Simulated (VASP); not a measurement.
Input of a VASP 6.6.1 run:

POSCAR

```
K2IBr
1.0
    2.4917880368      1.3961903085      7.9198856884
   -2.4917880368      1.3961903085      7.9198856884
    0.0000000000     -2.7923806167      7.9198856884
Br I K
1 1 2
Direct
    1.0000000000      0.0000000000      0.0000000000
    0.5000000000      0.5000000000      0.5000000000
    0.2549275425      0.2549275425      0.2575907581
    0.7450724575      0.7450724575      0.7424092419
```

INCAR.step1

```
  PREC = Accurate
  ENCUT = 520
  ISMEAR = 0
  SIGMA = 0.01
  LREAL = False
  LASPH = True
  NELM = 100
  NBANDS = 24
  GGA = PE
  ALGO = Normal
  EDIFF = 1E-4
  LWAVE = True
  LCHARG = False
```

INCAR.step2

```
  PREC = Accurate
  ENCUT = 520
  EDIFF = 1E-7
  ISMEAR = 0
  SIGMA = 0.01
  LREAL = False
  LASPH = True
  NELM = 100
  ALGO = Normal
  ISIF = 2
  LWAVE = False
  LCHARG = False
  METAGGA = R2SCAN
  LMIXTAU = True
  NBANDS = 24
  ISTART = 1
```

Contents of KPOINTS:

```
Automatic mesh
0
Gamma
  6 6 6
```

Potentials or basis: VASP PAW PBE potentials, release 64 (Br, I, K_sv).

Run with:

```console
$ cat potpaw_PBE.64/Br/POTCAR potpaw_PBE.64/I/POTCAR potpaw_PBE.64/K_sv/POTCAR > POTCAR
$ cp INCAR.step1 INCAR
$ mpirun -np 1 vasp_std > vasp.out
$ cp INCAR.step2 INCAR
$ mpirun -np 1 vasp_std > vasp.out
```

Task: Estimate the band gap on the k mesh.

Result: 4.37 eV, direct.

Task: Estimate the pressure.

Result: -0.4 GPa.

Stress tensor (GPa, compression positive):
```
-0.64  0.00  0.00
 0.00 -0.19 -0.12
 0.00 -0.12 -0.27
```

Caveat: the cell differs from its parent crystal (uniaxial x strain +3.0%); the PAW data sets were made with another functional, which shifts forces and pressure a little; spin-orbit coupling is left out, which moves the levels of the heavy elements. A k mesh can miss the band edges.

Run time: the r2SCAN single point behind this (4 atoms in its input) took 77 min of wall time on one MPI rank of Intel Xeon Platinum 8259CL (Skylake/Cascade Lake). The host was shared, so the time is rough.
